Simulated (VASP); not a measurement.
A run of VASP 6.6.1 is set up as follows.

File INCAR:

```
PREC = Accurate
ENCUT = 520
EDIFF = 1E-8
ISMEAR = 0
SIGMA = 0.01
LREAL = False
LASPH = True
NELM = 80
ALGO = Normal
ISIF = 2
LWAVE = False
LCHARG = False
METAGGA = R2SCAN
LMIXTAU = True
LCALCEPS = True
```

KPOINTS

```
Automatic mesh
0
Gamma
  10 10 10
```

POSCAR

```
AlN
1.0
    0.0461478504      2.0044502490      2.0044502490
    2.0044502490      0.0461478504      2.0044502490
    2.0044502490      2.0044502490      0.0461478504
Al N
1 1
Direct
    0.0000000000      0.0000000000      0.0000000000
    0.5000000000      0.5000000000      0.5000000000
```

Potentials or basis: VASP PAW PBE potentials, release 64 (Al, N).

The run is started by

```console
$ cat potpaw_PBE.64/Al/POTCAR potpaw_PBE.64/N/POTCAR > POTCAR
$ mpirun -np 1 vasp_std > vasp.out
```

Predict the electronic dielectric tensor (diagonal).

4.59.

Predict the Born charges (mean of the diagonal).

Al +2.89; N -2.89 e.

What does it give for the band gap on the k mesh?

5.39 eV (least direct gap 7.18 eV).

Dipole moments of the cell (e·Å, modulo the quantum): ionic -10.138, -10.138, -10.138; electronic 0.000, 0.000, 0.003

Caveat: the cell differs from its parent crystal (epitaxial 111 strain -3.0%); the structure was generated, so it needn't be the stable form of AlN. A k mesh can miss the band edges.

The VASP run behind this (2 atoms in its input) took 23 min on one MPI rank of AMD EPYC 9R45 (Zen 5). The host was shared with other jobs.
